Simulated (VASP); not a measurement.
Al3Bi2O, 6 atoms in the cell. It takes space group Amm2 (No. 38, orthorhombic). Conventional cell: a = 10.277 Å, b = 3.245 Å, c = 8.591 Å, α = 90.00°, β = 90.00°, γ = 90.00°. Within 2.7 Å of Al (site symmetry m) lie 1 O at 2.02 Å and 1 Al at 2.59 Å. Al (site symmetry mm2) has 2 O at 1.89 Å and 2 Al at 2.59 Å within 2.6 Å. Bi (site symmetry m) has 4 Al at 2.92 to 3.31 Å and 3 Bi at 3.25 to 3.74 Å and 2 O at 3.68 Å within 3.8 Å. O (site symmetry mm2) has 4 Al at 1.89 to 2.02 Å within 2.5 Å. The cell was generated, and may not be a known phase.

- Program: VASP 6.6.1
- Task: single point
- Functional: PBE
- Potentials or basis: VASP PAW PBE potentials, release 64 (Al, Bi_d, O)
- Cutoff: 520 eV
- k mesh: 4 × 8 × 8
- Occupations: gaussian, width 0.1 eV
- Spin: no spin polarisation
- Dipole correction: no
- Further INCAR settings: ALGO = Normal; EDIFF = 1e-07; NBANDS = 32

Potentials or basis: VASP PAW PBE potentials, release 64 (Al, Bi_d, O).

Run with:

```console
$ cat potpaw_PBE.64/Al/POTCAR potpaw_PBE.64/Bi_d/POTCAR potpaw_PBE.64/O/POTCAR > POTCAR
$ mpirun -np 1 vasp_std > vasp.out
```

Hardware: 1 thread of Intel(R) Xeon(R) 6975P-C (Granite Rapids), with other jobs on the host.

Q: How long does it take, and how much memory?

A: Run time: 3.6 min on 1 thread of Intel(R) Xeon(R) 6975P-C (Granite Rapids) (shared host), peak memory 0.47 GiB. Counts: scf iterations 16, k points 63.
